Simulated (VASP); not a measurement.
# TaCu14 (a cell with a defect) in VASP: single point with PBE

Aim: the single point of TaCu14 (a cell with a defect) with PBE.

Everything below comes from runs of VASP 6.6.1. Logs are shortened: lines on timing, memory, paths and dates and some standing lists are left out, and cuts for length are marked.

**1. The cell of the first run**

The cell holds a defect, 15 atoms: a = 6.288 Å, b = 6.288 Å, c = 6.288 Å, α = 109.47°, β = 109.47°, γ = 109.47°.

**2. Single point, PBE**

File INCAR:

```
SYSTEM = TaCu14
PREC = Accurate
ENCUT = 520
EDIFF = 1E-6
ISMEAR = 1
SIGMA = 0.1
LREAL = .False.
LASPH = .True.
NELM = 120
ALGO = Normal
ISIF = 2
LWAVE = .False.
LCHARG = .True.
GGA = PE
LELF = .True.
LVHAR = .True.
NBANDS = 96
GGA_COMPAT = .False.
```

File KPOINTS:

```
Automatic mesh
0
Gamma
  4 4 4
  0 0 0
```

File POSCAR:

```
TaCu14
1.0
   -3.6303500700      3.6303500700      3.6303500700
    3.6303500700     -3.6303500700      3.6303500700
    3.6303500700      3.6303500700     -3.6303500700
Ta Cu
1 14
Direct
    0.2281233330      0.4554671511      0.2279804224
   -0.0143982175      0.2474845811      0.7310807016
    0.0028233286      0.5079231461      0.5057374940
    0.0055374404      0.7544365822      0.2556094179
    0.2373092400      0.0064110072      0.7697398361
    0.2626620066      0.2474861075      0.5169005971
    0.2557538087      0.7544352597      0.0053942044
    0.4936257708     -0.0135266980      0.4934863059
    0.5170420160      0.2474837807      0.2625214187
    0.5058798259      0.5079208563      0.0026799909
    0.4994650156      0.7544357469      0.7495371583
    0.7698800739      0.0064094139      0.2371672040
    0.7312232909      0.2474841033     -0.0145381776
    0.7608708142      0.5209601944      0.7607281704
    0.7496780485      0.7544355811      0.4993205710
```

Potentials or basis: VASP PAW PBE potentials, release 64 (Ta_pv, Cu).

On the command line:

```bash
$ cat potpaw_PBE.64/Ta_pv/POTCAR potpaw_PBE.64/Cu/POTCAR > POTCAR
$ mpirun -np 1 vasp_std > vasp.out
```

OUTCAR:

```text
SYSTEM = TaCu14
   PREC = Accurate
   ENCUT = 520
   EDIFF = 1E-6
   ISMEAR = 1
   LREAL = .False.
   LASPH = .True.
   NELM = 120
   ISIF = 2
   GGA = PE

 ion  position               nearest neighbor table
   1  0.228  0.455  0.228-   2 2.56  13 2.56   6 2.56   9 2.56  10 2.60   3 2.60   7 2.69  15 2.69
                             4 2.69  11 2.69   8 2.73
   2  0.986  0.247  0.731-   3 2.50   8 2.53   6 2.53  15 2.53   5 2.54  12 2.54   1 2.56  14 2.56
                             7 2.61  13 2.61  10 2.67
   3  0.003  0.508  0.506-   9 2.50   2 2.50   4 2.55  11 2.55  14 2.55   5 2.56   7 2.57  15 2.57
                            12 2.58   1 2.60  13 2.67   6 2.67
   4  0.006  0.754  0.256-   8 2.51  12 2.51   6 2.53  14 2.54   3 2.55  15 2.57  10 2.57   7 2.57
                            13 2.61   5 2.64   1 2.69
   5  0.237  0.006  0.770-   7 2.51  15 2.51   2 2.54   9 2.54  13 2.54   6 2.54   3 2.56  10 2.58
                             4 2.64  11 2.64   8 2.74
   6  0.263  0.247  0.517-  10 2.50   8 2.53   2 2.53   4 2.53  12 2.54   5 2.54   1 2.56  14 2.56
                            11 2.61   9 2.61   3 2.67
   7  0.256  0.754  0.005-   8 2.51   5 2.51   9 2.53  14 2.54  10 2.55  11 2.57   3 2.57   4 2.57
                             2 2.61  12 2.64   1 2.69
   8  0.494  0.986  0.493-   4 2.51  11 2.51  15 2.51   7 2.51   9 2.53  13 2.53   2 2.53   6 2.53
                             1 2.73   5 2.74  12 2.74  14 2.74
   9  0.517  0.247  0.263-   3 2.50   8 2.53  13 2.53   7 2.53   5 2.54  12 2.54   1 2.56  14 2.56
                            15 2.61   6 2.61  10 2.67
  10  0.506  0.508  0.003-   6 2.50  13 2.50   7 2.55  15 2.55  14 2.55  12 2.56   4 2.57  11 2.57
                             5 2.58   1 2.60   2 2.67   9 2.67
  11  0.499  0.754  0.750-   8 2.51  12 2.51  13 2.53  14 2.54   3 2.55   7 2.57  10 2.57  15 2.57
                             6 2.61   5 2.64   1 2.69
  12  0.770  0.006  0.237-  11 2.51   4 2.51  13 2.54   6 2.54   9 2.54   2 2.54  10 2.56   3 2.58
                             7 2.64  15 2.64   8 2.74
  13  0.731  0.247  0.985-  10 2.50   8 2.53   9 2.53  11 2.53  12 2.54   5 2.54   1 2.56  14 2.56
                             4 2.61   2 2.61   3 2.67
  14  0.761  0.521  0.761-   4 2.54  11 2.54  15 2.54   7 2.54  10 2.55   3 2.55   2 2.56   9 2.56
                             6 2.56  13 2.56   8 2.74
  15  0.750  0.754  0.499-   8 2.51   5 2.51   2 2.53  14 2.54  10 2.55   4 2.57   3 2.57  11 2.57
                             9 2.61  12 2.64   1 2.69

  LATTYP: Found a body centered cubic cell.
 ALAT       =     7.2607001400

  Lattice vectors:

 A1 = (  -3.6303500700,   3.6303500700,   3.6303500700)
 A2 = (   3.6303500700,  -3.6303500700,   3.6303500700)
 A3 = (   3.6303500700,   3.6303500700,  -3.6303500700)

Analysis of symmetry for initial positions (statically):
=====================================================================
 Subroutine PRICEL returns:
 Original cell was already a primitive cell.

 Routine SETGRP: Setting up the symmetry group for a
 body centered cubic supercell.

 Subroutine GETGRP returns: Found  4 space group operations
 (whereof  1 operations were pure point group operations)
 out of a pool of 48 trial point group operations.

The static configuration has the point symmetry C_1 .
 The point group associated with its full space group is C_2v.

Analysis of symmetry for dynamics (positions and initial velocities):
=====================================================================
 Subroutine PRICEL returns:
 Original cell was already a primitive cell.

 Routine SETGRP: Setting up the symmetry group for a
 body centered cubic supercell.

 Subroutine GETGRP returns: Found  4 space group operations
 (whereof  1 operations were pure point group operations)
 out of a pool of 48 trial point group operations.

The dynamic configuration has the point symmetry C_1 .
 The point group associated with its full space group is C_2v.

 Subroutine INISYM returns: Found  4 space group operations
 (whereof  1 operations are pure point group operations),
 and found     1 'primitive' translations

----------------------------------------------------------------------------------------

                                     Primitive cell

  volume of cell :     191.3839

  direct lattice vectors                    reciprocal lattice vectors
[... 53 lines left out ...]
     0.000000000  0.034431941  0.034431941     0.250000000  0.000000000  0.000000000
     0.034431941  0.000000000  0.034431941     0.000000000  0.250000000  0.000000000
     0.034431941  0.034431941  0.000000000     0.000000000  0.000000000  0.250000000

  Length of vectors
     0.048694118  0.048694118  0.048694118

  Shift w.r.t. Gamma in fractional coordinates (k-lattice)
     0.000000000  0.000000000  0.000000000

 Subroutine IBZKPT returns following result:
 ===========================================

 Found     18 irreducible k-points:

 Following reciprocal coordinates:
            Coordinates               Weight
  0.000000  0.000000  0.000000      1.000000
  0.250000  0.000000  0.000000      8.000000
  0.000000  0.250000  0.000000      2.000000
  0.250000  0.000000 -0.250000      2.000000
  0.500000  0.000000  0.000000      4.000000
  0.000000  0.500000  0.000000      1.000000
[... 10 lines left out ...]
  0.250000  0.500000 -0.250000      2.000000
  0.500000  0.500000  0.500000      1.000000
   k-points           NKPTS =     18   k-points in BZ     NKDIM =     18   number of bands    NBANDS=     96
   number of dos      NEDOS =    301   number of ions     NIONS =     15
   total plane-waves  NPLWV = 110592
   dimension x,y,z NGX =    48 NGY =   48 NGZ =   48
   dimension x,y,z NGXF=    96 NGYF=   96 NGZF=   96
   ions per type =               1  14
   NGX,Y,Z   is equivalent  to a cutoff of  12.69, 12.69, 12.69 a.u.
   NGXF,Y,Z  is equivalent  to a cutoff of  25.38, 25.38, 25.38 a.u.
 SYSTEM =  TaCu14
   PREC   = accura    normal or accurate (medium, high low for compatibility)
   ISTART =      0    job   : 0-new  1-cont  2-samecut
   ICHARG =      2    charge: 1-file 2-atom 10-const
   ISPIN  =      1    spin polarized calculation?
   LNONCOLLINEAR =      F non collinear calculations
   LSORBIT =      F    spin-orbit coupling
   LASPH  =      T    aspherical Exc in radial PAW
   ENCUT  =  520.0 eV  38.22 Ry    6.18 a.u.  11.69 11.69 11.69*2*pi/ulx,y,z
   NELM   =    120;   NELMIN=  2; NELMDL= -5     # of ELM steps
   EDIFF  = 0.1E-05   stopping-criterion for ELM
   LREAL  =      F    real-space projection
[... 7 lines left out ...]
   TEBEG  =    0.0;   TEEND  =   0.0 temperature during run
   PSTRESS=    0.0 pullay stress
   NELECT =     165.0000    total number of electrons
   NUPDOWN=      -1.0000    fix difference up-down
   EMIN   =  10.00;   EMAX   =-10.00  energy-range for DOS
   EFERMI =   0.00;   METHOD = LEGACY
   ISMEAR =     1;   SIGMA  =   0.10  broadening in eV -4-tet -1-fermi 0-gaus
   EFERMI_NEDOS =   21; number of points for ismear=-14 and -15
   IALGO  =     38    algorithm
   IMIX   =      4    mixing-type and parameters
     AMIX     =   0.40;   BMIX     =  1.00
     AMIX_MAG =   1.60;   BMIX_MAG =  1.00
  volume/ion in A,a.u.               =      12.76        86.10
  Fermi-wavevector in a.u.,A,eV,Ry     =   1.558120  2.944420 33.031391  2.427739
  Thomas-Fermi vector in A             =   2.661671
   LORBIT       =      0    0 simple, 1 ext, 2 COOP (PROOUT), +10 PAW based schemes
   GGA     = PE    functional components
   LHFCALC =     F    Hartree Fock is set to
   AEXX    =    0.0000 exact exchange contribution
   IVDW    =     0    specifies the selected vdW correction
   LEPSILON=     F    determine dielectric tensor
   LRPA    =     F    only Hartree local field effects (RPA)
 non-spin polarized calculation
 Methfessel and Paxton  Order N= 1 SIGMA  =   0.10
  energy-cutoff  :      520.00
  volume of cell :      191.38
 maximum number of plane-waves:      5233
 NGX is ok and might be reduce to    48
   NGX = 23   NGY = 23   NGZ = 23

 number of electron     165.0000014 magnetization

 Free energy of the ion-electron system (eV)
  ---------------------------------------------------
  ext. energy  EPLUGINS =         0.00000000
  ---------------------------------------------------
  free energy    TOTEN  =       -61.78034015 eV

  energy without entropy =      -61.77591456  energy(sigma->0) =      -61.77886496

 E-fermi :   7.0737     XC(G=0): -12.4244

 val. band max:        7.0672506451   @ k =   0.5000   0.5000   0.2500
 cond. band min:       7.1202171879   @ k =   0.5000   0.2500   0.5000
 fundamental gap:      0.0529665428
 Fermi energy:         7.0737488993

 k-point     1 :       0.0000    0.0000    0.0000
  band No.  band energies     occupation
      1     -28.0506      2.00000
      2     -28.0013      2.00000
      3     -27.9802      2.00000
      4      -2.1190      2.00000
      5       1.9625      2.00000
      6       2.0701      2.00000
[... 1735 lines left out ...]
     93      12.8750      0.00000
     94      13.0427      0.00000
 [bands above 94 left out]

------------------------ aborting loop because EDIFF is reached ----------------------------------------

  FORCE on cell =-STRESS in cart. coord.  units (eV):
  Direction    XX          YY          ZZ          XY          YZ          ZX
  --------------------------------------------------------------------------------------
  -------------------------------------------------------------------------------------
  Total        1.5826708      5.1115019      1.5826708      0.0000000     -0.0000000     -1.9617665
  in kB       13.2493836     42.7911150     13.2493836      0.0000000     -0.0000000    -16.4229959
  external PRESSURE =      23.0966274 kB  Pullay stress =       0.0000000 kB

 VOLUME and BASIS-vectors are now :
 -----------------------------------------------------------------------------
  energy-cutoff  :      520.00
  volume of cell :      191.38
      direct lattice vectors                 reciprocal lattice vectors
    -3.630350070  3.630350070  3.630350070     0.000000000  0.137727765  0.137727765
     3.630350070 -3.630350070  3.630350070     0.137727765  0.000000000  0.137727765
     3.630350070  3.630350070 -3.630350070     0.137727765  0.137727765  0.000000000

 POSITION                                       TOTAL-FORCE (eV/Angst)
 -----------------------------------------------------------------------------------
      1.65299      0.00231      1.65402        -0.012938      0.000000     -0.012938
     -0.02554      5.33370      1.82246        -0.009490     -0.002746      0.000493
      3.66969      0.00231      0.01818        -0.000481     -0.000000     -0.003989
      3.64672     -1.79081      1.83102        -0.000920      0.002218      0.006357
      1.95618      3.63267     -1.90964         0.012445      0.000000     -0.001236
      1.82144      1.93162     -0.02451         0.000493      0.002746     -0.009490
      1.82997     -1.79081      3.64776         0.006357      0.002218     -0.000920
      3.58074      0.00232      3.58175         0.014267      0.000000      0.014267
     -0.02555      1.93164      1.82245        -0.009490      0.002746      0.000493
      0.01714      0.00232      3.67072        -0.003989      0.000000     -0.000481
      3.64672      1.79545      1.83102        -0.000920     -0.002218      0.006357
     -1.91067      3.63267      1.95720        -0.001236      0.000000      0.012445
      1.82143      5.33371     -0.02452         0.000493     -0.002746     -0.009490
      1.89075      3.63267      1.89179        -0.000948     -0.000000     -0.000948
      1.82998      1.79544      3.64775         0.006357     -0.002218     -0.000920
 -----------------------------------------------------------------------------------
    total drift:                               -0.007607     -0.012824      0.005460

  FREE ENERGIE OF THE ION-ELECTRON SYSTEM (eV)
  ---------------------------------------------------
  free  energy   TOTEN  =       -61.7803401528 eV

  energy  without entropy=      -61.7759145603  energy(sigma->0) =      -61.77886496
```

It took 18 min on 1 thread of Intel Xeon 8259CL, shared host; peak memory 0.47 GiB.

What came out:

- Free energy: -61.7803 eV
- Pressure: 2.3 GPa
- Largest force: 0.020 eV/Å
- Band gap on the k mesh: zero (an odd number of electrons rules out a gap without spin polarisation)

Forces on the atoms (eV/Å):
```
Ta  -0.013  0.000 -0.013
Cu  -0.009 -0.003  0.000
Cu   0.000  0.000 -0.004
Cu  -0.001  0.002  0.006
Cu   0.012  0.000 -0.001
Cu   0.000  0.003 -0.009
Cu   0.006  0.002 -0.001
Cu   0.014  0.000  0.014
Cu  -0.009  0.003  0.000
Cu  -0.004  0.000  0.000
Cu  -0.001 -0.002  0.006
Cu  -0.001  0.000  0.012
Cu   0.000 -0.003 -0.009
Cu  -0.001  0.000 -0.001
Cu   0.006 -0.002 -0.001
```

Levels at points of the mesh, in eV from the Fermi level:
```csv
k point,band 81,band 82,band 83,band 84,band 85,band 86
"(0.00, 0.00, 0.00)",-0.65,-0.61,-0.43,-0.31,-0.23,0.12
"(0.50, 0.00, 0.00)",-0.47,-0.03,0.22,0.35,0.46,0.86
"(0.00, 0.50, 0.00)",-0.49,-0.02,0.07,0.17,0.30,0.91
"(0.50, 0.00, 0.50)",-0.53,-0.02,0.14,0.34,0.56,0.86
"(0.50, 0.50, 0.50)",-0.67,-0.66,-0.35,0.29,0.38,0.65
```

Caveat: spin-orbit coupling is left out, which moves the levels of the heavy elements.

The gap in the log of VASP goes by the Fermi energy; the results here count the filled bands.